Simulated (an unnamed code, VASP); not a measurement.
## One calculation of YN, two programs

```xyz
2
Lattice="0.0000 2.6480 2.6480 2.6480 0.0000 2.6480 2.6480 2.6480 0.0000" Properties=species:S:1:pos:R:3 pbc="T T T"
Y     0.0000    0.0000    0.0000
N     1.3240    1.3240    1.3240
```

Alike in both runs: functional r2SCAN; k mesh 8 × 8 × 8; no spin polarisation.

```csv
,VASP,unnamed code
version,VASP 6.6.1,unnamed code
potentials or method,"VASP PAW PBE potentials, release 64 (Y_sv, N)",unnamed-code PAW
plane-wave cutoff (eV),660,500
occupations,"gaussian, width 0.01 eV",fixed
valence electrons in the cell,16,16
task,single point,band structure
```

|  | VASP | unnamed code | unnamed code less VASP |
| --- | --- | --- | --- |
| gap on the k mesh at the Fermi level (eV) | 2.47 | 2.47 | -0.009 |
| least direct gap on the mesh (eV) | 2.57 | 2.57 | +0.003 |
| pressure (GPa) | -1.9 | -1.9 | +0.01 |

VASP's potentials were made for PBE, not for r2SCAN.

Cost of the runs:

- unnamed code: 1.8 s of wall time on 2 threads of an AMD EPYC 7R13 (Zen 3), started by `dft run input.yaml --threads 2 --pin off --max-ram 29491MiB --backend cpu --events-out ev --progress --plain --runs-dir out`.

Each run was timed once on a shared host, so it is rough. A run may also have computed things that aren't shown. The unnamed code was a development build. These times show the scale of the cost.
